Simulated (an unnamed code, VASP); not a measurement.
**TiCo3: VASP beside the unnamed code**

Contents of INCAR:

```
PREC = Accurate
ENCUT = 520
EDIFF = 1E-6
ISMEAR = -1
SIGMA = 0.05
LREAL = False
LASPH = True
NELM = 150
ALGO = Normal
ISIF = 2
LWAVE = False
LCHARG = True
ISPIN = 2
MAGMOM = 2 2 2 1
LORBIT = 11
LMAXMIX = 4
GGA = PS
LELF = True
LVHAR = True
NBANDS = 32
```

The input KPOINTS:

```
Automatic mesh
0
Gamma
  8 8 8
```

POSCAR

```
TiCo3
1.0
    3.5470328349      0.0000000000      0.0000000000
    0.0000000000      3.5470328349      0.0000000000
    0.0000000000      0.0000000000      3.5470328349
Co Ti
3 1
Direct
    0.5000000000      0.5000000000      0.0000000000
    0.5000000000      0.0000000000      0.5000000000
    0.0000000000      0.5000000000      0.5000000000
    0.0000000000      0.0000000000      0.0000000000
```

input.yaml

```yaml
crystal:
  lattice:
    - [3.5470328349, 0.0, 0.0]
    - [0.0, 3.5470328349, 0.0]
    - [0.0, 0.0, 3.5470328349]
  atoms:
    - { symbol: Co, position: [0.5, 0.5, 0.0], spin: 2.0 }
    - { symbol: Co, position: [0.5, 0.0, 0.5], spin: 2.0 }
    - { symbol: Co, position: [0.0, 0.5, 0.5], spin: 2.0 }
    - { symbol: Ti, position: [0.0, 0.0, 0.0], spin: 1.0 }
hamiltonian:
  xc: pbesol
  pseudopotentials: { kind: paw }
magnetization:
  spin_polarized: true
kpoints:
  mp_grid: { grid: [8, 8, 8] }
scf:
  occupations: { method: fermi_dirac, width: 0.05 }
output:
  forces: true
  stress: true
  eigenvalues: true
  write_density: true
  write_potential: true
  elf: true
  volumetric_format: npy
```

Alike in both runs: task single point; functional PBEsol; k mesh 8 × 8 × 8; occupations fermi-dirac, width 0.05 eV; collinear spin.

```csv
,VASP,unnamed code
version,VASP 6.6.1,unnamed code
potentials or method,"VASP PAW PBE potentials, release 64 (Co, Ti_sv)",unnamed-code PAW
plane-wave cutoff (eV),520,420
valence electrons in the cell,39,63
```

```csv
,VASP,unnamed code,unnamed code less VASP
gap on the k mesh at the Fermi level (eV),none,none,-
pressure (GPa),-4.2,-3.6,+0.58
net moment per atom (μB),0.19,0.19,+0.004
size of the moment on the site where the two differ most (μB),0.29,0.30,+0.012
```

VASP's potentials were made for PBE, not for PBEsol. Site moments also hang on the region over which each program counts them. A gap of «none» marks a metal or a gap that the smearing closes. VASP's potentials hold 39 valence electrons a cell and the unnamed code's 63, so a difference there can come from the potentials and not from the codes.

How long it took:

- unnamed code: 31 s of wall time on 1 thread of an Intel Xeon at 2.3 GHz, started by `dft run input.yaml --threads 1 --pin off --max-ram 3584MiB --backend cpu --events-out ev --progress --plain --runs-dir out`.

Each run was timed once on a host shared with other jobs, which can slow it. A time includes anything else that the run computed. The unnamed code was a development build. These times show the scale of the cost.
